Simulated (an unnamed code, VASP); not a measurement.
# One calculation of SnO2, two programs

```xyz
6
Lattice="4.8278 0.0000 0.0000 0.0000 4.8278 0.0000 0.0000 0.0000 3.2379" Properties=species:S:1:pos:R:3 pbc="T T T"
Sn    2.4139    2.4139    1.6190
Sn    0.0000    0.0000    0.0000
O     1.4801    1.4804    0.0000
O     3.8940    0.9336    1.6190
O     0.9338    3.8943    1.6190
O     3.3477    3.3475    0.0000
```

Alike in both runs: functional PBE; k mesh 6 × 6 × 8; occupations gaussian, width 0.02 eV; no spin polarisation.

The unnamed code relaxed the structure, and its values are those at the end. VASP's run is a single point on that final structure, the one shown.

```csv
,VASP,unnamed code
version,VASP 6.6.1,unnamed code
potentials or method,"VASP PAW PBE potentials, release 64 (Sn_d, O)","scalar-relativistic, plane waves, PAW"
plane-wave cutoff (eV),520,520
valence electrons in the cell,52,52
```

```csv
,VASP,unnamed code,unnamed code less VASP
gap on the k mesh at the Fermi level (eV),0.67,0.68,+0.014
least direct gap on the mesh (eV),0.67,0.68,+0.014
pressure (GPa),0.6,0.0,-0.60
rms of the force components (eV/Å),0.009,0.000,-0.0092
```

Time and hardware:

|  | unnamed code | VASP |
| --- | --- | --- |
| wall time | 15 s | not given |
| run on | 2 threads | 1 core |
| processor | AMD EPYC 9R45 (Zen 5) | virtual AMD Turin |
| launch command | `dft run input.yaml --threads 2 --pin off --max-ram 4096MiB --backend cpu --events-out ev --progress --plain --runs-dir out` | `mpirun -np 1 vasp_std > vasp.out` |

Each time is that of a single run on a shared host, so it is rough. The unnamed code's time covers its whole relaxation, of 6 steps. The unnamed code was a development build.
